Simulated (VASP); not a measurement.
Input of a VASP 6.6.1 run:

The input INCAR:

```
SYSTEM = Ta5Cu
PREC     = Accurate       ! precision mode
ENCUT    = 600            ! plane-wave cutoff, eV
EDIFF    = 1E-6           ! SCF threshold, eV
ISMEAR   = 0              ! smearing method
SIGMA    = 0.2            ! smearing width, eV
LREAL    = .False.        ! projectors in reciprocal space
LASPH    = .True.         ! aspherical terms in the spheres
NELM     = 120            ! most SCF steps
ALGO     = Normal         ! electronic algorithm
ISIF     = 2              ! what is computed and relaxed
LWAVE    = .False.        ! write WAVECAR
LCHARG   = .True.         ! write CHGCAR
GGA      = PE             ! functional
LELF     = .True.         ! ELF
LVHAR    = .True.       
NBANDS   = 42             ! bands
GGA_COMPAT= .False.
```

Contents of KPOINTS:

```
Automatic mesh
0
Gamma
  5 5 2
  0 0 0
```

Contents of POSCAR:

```
Ta5Cu
1.0
    3.3240831066      0.0000000000      0.0000000000
    0.0000000000      3.3240831066      0.0000000000
    0.0000000000      0.0000000000      9.3938153604
Ta Cu
5 1
Direct
    0.5000000000      0.5000000000      0.1549974116
    0.0000000000      0.0000000000      0.3241062203
    0.5000000000      0.5000000000      0.5000000000
    0.5000000000      0.5000000000      0.8450025884
    0.0000000000      0.0000000000      0.6758937797
    0.0000000000      0.0000000000      0.0000000000
```

Potentials or basis: VASP PAW PBE potentials, release 64 (Ta_pv, Cu).

Launch:

```sh
$ cat potpaw_PBE.64/Ta_pv/POTCAR potpaw_PBE.64/Cu/POTCAR > POTCAR
$ mpirun -np 1 vasp_std > vasp.out
```

Estimate the pressure.

0.3 GPa.

What does it give for the band gap on the k mesh?

Zero (bands 33 and 34 overlap by 1.10 eV).

Estimate the largest force.

0.056 eV/Å.

Stress tensor (GPa, compression positive):
```
0.30 0.00 0.00
0.00 0.30 0.00
0.00 0.00 0.21
```

Caveat: the k points lie up to 0.38 Å⁻¹ apart, too coarse for converged energies and pressures of a metal; spin-orbit coupling is left out, which moves the levels of the heavy elements.

Run time: the PBE single point behind this (6 atoms in its input) needed 93 s on one MPI rank of Intel Xeon 8481C. The host was shared, so the time is rough.
